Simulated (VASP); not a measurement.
Here is a VASP 6.6.1 calculation.

INCAR

```
ALGO     = Normal         # electronic algorithm
EDIFF    = 1E-6           # SCF threshold, eV
ENCUT    = 500            # plane-wave cutoff, eV
GGA      = PE             # functional
GGA_COMPAT= False        
ISIF     = 2              # what is computed and relaxed
ISMEAR   = -1             # smearing method
LASPH    = True           # aspherical terms in the spheres
LCHARG   = False          # write CHGCAR
LREAL    = False          # projectors in reciprocal space
LWAVE    = False          # write WAVECAR
NBANDS   = 16             # bands
NELM     = 120            # most SCF steps
PREC     = Accurate       # precision mode
SIGMA    = 0.08           # smearing width, eV
```

File KPOINTS:

```
k-points
0
Gamma
  11 11 11
```

File POSCAR:

```
InAs
1.0
    0.0000000000      3.0933989628      3.0933989628
    3.0933989628      0.0000000000      3.0933989628
    3.0933989628      3.0933989628      0.0000000000
In As
1 1
Direct
    0.0000000000      0.0000000000      0.0000000000
    0.2500000000      0.2500000000      0.2500000000
```

Potentials or basis: VASP PAW PBE potentials, release 64 (In_d, As).

Run with:

```console
$ cat potpaw_PBE.64/In_d/POTCAR potpaw_PBE.64/As/POTCAR > POTCAR
$ mpirun -np 1 vasp_std > vasp.out
```

(1) What does it give for the band gap on the k mesh?

(2) Estimate the pressure.

## Answers

(1) zero (filled and empty bands touch).

(2) 0.0 GPa.

Caveat: semilocal functionals underestimate gaps, and a narrow one can read as zero; spin-orbit coupling is left out, which moves the levels of the heavy elements.

Timing: the PBE single point behind this (2 atoms in its input) took 30 s of wall time on one MPI rank of Intel Xeon (Emerald Rapids). The host was shared with other jobs.
